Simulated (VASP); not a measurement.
A run of VASP 6.6.1:

The input INCAR:

```
SYSTEM = WSeS
PREC     = Accurate       ! precision mode
ENCUT    = 400            ! plane-wave cutoff, eV
EDIFF    = 1E-6           ! SCF threshold, eV
ISMEAR   = 0              ! smearing method
SIGMA    = 0.02           ! smearing width, eV
LREAL    = .False.        ! projectors in reciprocal space
LASPH    = .True.         ! aspherical terms in the spheres
NELM     = 120            ! most SCF steps
ALGO     = Normal         ! electronic algorithm
ISIF     = 2              ! what is computed and relaxed
LWAVE    = .False.        ! write WAVECAR
LCHARG   = .False.        ! write CHGCAR
LDIPOL   = .True.       
IDIPOL   = 3            
DIPOL    = 0.5 0.5 0.500
GGA      = PE             ! functional
IVDW     = 12             ! dispersion correction
NBANDS   = 20             ! bands
GGA_COMPAT= .False.      
NELMDL   = -8
```

File KPOINTS:

```
regular mesh
0
Gamma
  12 12 1
  0 0 0
```

File POSCAR:

```
WSeS
1.0
    3.0930000000      0.0000000000      0.0000000000
   -1.5465000000      2.6786165739      0.0000000000
    0.0000000000      0.0000000000     32.0000000000
W S Se
1 1 1
Direct
    0.0000000000      0.0000000000      0.5016893361
    0.3333333333      0.6666666667      0.5473805488
    0.3333333333      0.6666666667      0.4507867988
```

Potentials or basis: VASP PAW PBE potentials, release 64 (W_sv, S, Se).

Run with:

```bash
$ cat potpaw_PBE.64/W_sv/POTCAR potpaw_PBE.64/S/POTCAR potpaw_PBE.64/Se/POTCAR > POTCAR
$ mpirun -np 1 vasp_std > vasp.out
```

Hardware: 1 thread of Intel Xeon 8481C, on a shared host.

**Question.** How long does it take, and how much memory?

**Answer.** Run time: 120 s on 1 thread of Intel Xeon 8481C, with other jobs on the host, peak memory 0.31 GiB. Counts: scf iterations 26, k points 19.
